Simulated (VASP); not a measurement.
# MgC2: single point with PBE

Crystal: MgC2.

```
Mg C
1.0
     3.94692    0.00000    0.00000
     0.00000    3.94692    0.00000
     0.00000    0.00000    4.98790
Mg C
2 4
Direct
  0.00000 0.00000 0.00000
  0.50000 0.50000 0.50000
  0.38770 0.38770 0.00000
  0.11230 0.88770 0.50000
  0.61230 0.61230 0.00000
  0.88770 0.11230 0.50000
```

```
Program                : VASP 6.6.1
Task                   : single point
Functional             : PBE
Potentials or basis    : VASP PAW PBE potentials, release 64 (Mg, C)
Cutoff                 : 600 eV
k mesh                 : 4 × 4 × 5
Occupations            : gaussian, width 0.01 eV
Spin                   : no spin polarisation
Dipole correction      : no
Further INCAR settings : ALGO = Normal; EDIFF = 1e-06; NBANDS = 19
```

```yaml
Pressure: -0.2 GPa
Largest_force: 0.126 eV/Å
Band_gap_on_the_k_mesh: 2.65 eV (least direct gap 2.97 eV)
```

Forces on the atoms (eV/Å):
```
Mg   0.000  0.000  0.000
Mg   0.000  0.000  0.000
C   -0.089 -0.089  0.000
C    0.089 -0.089  0.000
C    0.089  0.089  0.000
C   -0.089  0.089  0.000
```

Stress tensor (GPa, compression positive):
```
-0.09  0.00  0.00
 0.00 -0.09  0.00
 0.00  0.00 -0.32
```

Levels at points of the mesh, in eV from the valence-band top:
```tsv
k point	band 6	band 7	band 8	band 9	band 10	band 11	band 12	band 13	band 14	band 15
(0.00, 0.00, 0.00)	-2.93	-1.29	-0.38	-0.32	-0.32	2.65	5.30	5.66	5.66	7.02
(0.50, 0.00, 0.00)	-2.00	-1.61	-1.61	-0.26	-0.26	5.42	5.42	5.53	5.53	7.62
(0.50, 0.50, 0.00)	-1.73	-1.61	-1.61	-0.92	-0.92	3.99	3.99	6.63	6.63	8.17
```

Wall time 41 s on 1 thread of Intel Xeon 8481C (shared host), peak memory 0.2 GiB.

A k mesh can miss the band edges.
